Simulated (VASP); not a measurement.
A run of VASP 6.6.1 is set up as follows.

File INCAR:

```
SYSTEM = CaMn2Bi2
ALGO     = Normal         ! electronic algorithm
EDIFF    = 1E-7           ! SCF threshold, eV
ENCUT    = 520            ! plane-wave cutoff, eV
GGA      = PE             ! functional
ISIF     = 2              ! what is computed and relaxed
ISMEAR   = -1             ! smearing method
ISPIN    = 2              ! spin polarisation
LASPH    = .True.         ! aspherical terms in the spheres
LCHARG   = .False.        ! write CHGCAR
LMAXMIX  = 4              ! l up to which the mixer works
LORBIT   = 11             ! projections on sites
LREAL    = .False.        ! projectors in reciprocal space
LWAVE    = .False.        ! write WAVECAR
MAGMOM   = 0 2.8 -2.8 0 0 ! initial moments
NBANDS   = 45             ! bands
NELM     = 150            ! most SCF steps
PREC     = Accurate       ! precision mode
SIGMA    = 0.1            ! smearing width, eV
```

Contents of KPOINTS:

```
k-points
0
Gamma
  7 7 4
  0 0 0
```

The input POSCAR:

```
CaMn2Bi2
1.0
    4.6872624290      0.0000000000      0.0000000000
   -2.3436312145      4.0592879936      0.0000000000
    0.0000000000      0.0000000000      7.8304982950
Ca Mn Bi
1 2 2
Direct
    0.0000000000      0.0000000000      0.0000000000
    0.6666666667      0.3333333333      0.6207350000
    0.3333333333      0.6666666667      0.3792650000
    0.6666666667      0.3333333333      0.2488090000
    0.3333333333      0.6666666667      0.7511910000
```

Potentials or basis: VASP PAW PBE potentials, release 64 (Ca_sv, Mn_pv, Bi_d).

Launch:

```console
$ cat potpaw_PBE.64/Ca_sv/POTCAR potpaw_PBE.64/Mn_pv/POTCAR potpaw_PBE.64/Bi_d/POTCAR > POTCAR
$ mpirun -np 1 vasp_std > vasp.out
```

Task: Estimate the pressure.

Result: -2.6 GPa.

Task: What does it give for the largest force?

Result: 0.408 eV/Å.

Task: What does it give for the site moments?

Result: Ca +0.00; Mn +4.08, -4.08; Bi +0.01, -0.01 μB.

Stress tensor (GPa, compression positive):
```
-2.05  0.00  0.00
 0.00 -2.05  0.00
 0.00  0.00 -3.83
```

Caveat: the antiferromagnetic order is the one typed at the start, and another may lie lower.

The PBE single point behind this (5 atoms in its input) took 8.4 min (wall time) on one MPI rank of Intel Xeon (Emerald Rapids). The host was shared, so the time is rough.
